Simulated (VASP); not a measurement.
The system is PrAl3Mo2.

```xyz
6
Lattice="5.9147 0.0000 0.0000 -2.9574 5.1223 0.0000 0.0000 0.0000 3.8579" Properties=species:S:1:pos:R:3 pbc="T T T"
Pr    0.0000    0.0000    0.0000
Al    1.4787    2.5612    1.9289
Al    2.9574    0.0000    1.9289
Al   -1.4787    2.5612    1.9289
Mo    2.9574    1.7074    0.0000
Mo    0.0000    3.4149    0.0000
```

The cell was generated, and may not be a known phase.

```yaml
Program: VASP 6.6.1
Task: relaxation of cell and atoms
Functional: PBE
Potentials_or_basis: VASP PAW PBE potentials, release 64 (Pr_3, Al, Mo_sv), 4f in core
Cutoff: 500 eV
k_mesh: 6 × 6 × 10
Occupations: gaussian, width 0.1 eV
Spin: no spin polarisation
```

At the start: pressure 1.6 GPa; volume 19.48 Å³/atom.

Problem. How do energy, volume and symmetry change on relaxing?

Solution. Over 14 steps the energy falls by 72.9 meV/atom and the volume is 19.18 Å³/atom (-1.5 %); space group P6/mmm (No. 191, to 0.1 Å) before and after.

Step by step:
| step | energy change (eV) | largest force (eV/Å) | pressure (GPa) | volume (Å³) |
| --- | --- | --- | --- | --- |
| 1 | 0.0000 | 0.0000 | 1.57 | 116.88 |
| 2 | -0.1045 | 0.0000 | -1.99 | 120.08 |
| 3 | -0.1332 | 0.0000 | -4.54 | 122.65 |
| 4 | -0.1821 | 0.0000 | -4.63 | 122.39 |
| 5 | -0.3018 | 0.0000 | -4.78 | 121.50 |
| 6 | -0.3266 | 0.0000 | -4.26 | 119.17 |
| 7 | -0.3551 | 0.0000 | -4.68 | 120.57 |
| 8 | -0.4180 | 0.0000 | -2.30 | 117.70 |
| 9 | -0.4361 | 0.0000 | -0.13 | 115.36 |
| 10 | -0.4361 | 0.0000 | 0.01 | 115.22 |
| 11 | -0.4366 | 0.0000 | 0.01 | 115.20 |
| 12 | -0.4374 | 0.0000 | 0.01 | 115.14 |
| 13 | -0.4371 | 0.0000 | 0.02 | 115.01 |
| 14 | -0.4376 | 0.0000 | 0.01 | 115.09 |

Final structure:
```
Pr Al Mo
1.0
     5.53425    0.00000    0.00000
    -2.76712    4.79280    0.00000
     0.00000    0.00000    4.33886
Pr Al Mo
1 3 2
Cartesian
  0.0000 0.0000 0.0000
  1.3836 2.3964 2.1694
  2.7671 0.0000 2.1694
  -1.3836 2.3964 2.1694
  2.7671 1.5976 0.0000
  0.0000 3.1952 0.0000
```

Run time: the PBE cell relaxation behind this (6 atoms in its input) needed 16 min of wall time on one MPI rank of Intel Xeon Platinum 8559C (Emerald Rapids). Launch command: `mpirun -np 1 vasp_std > vasp.out`. The host was shared with other jobs, which can slow a run.
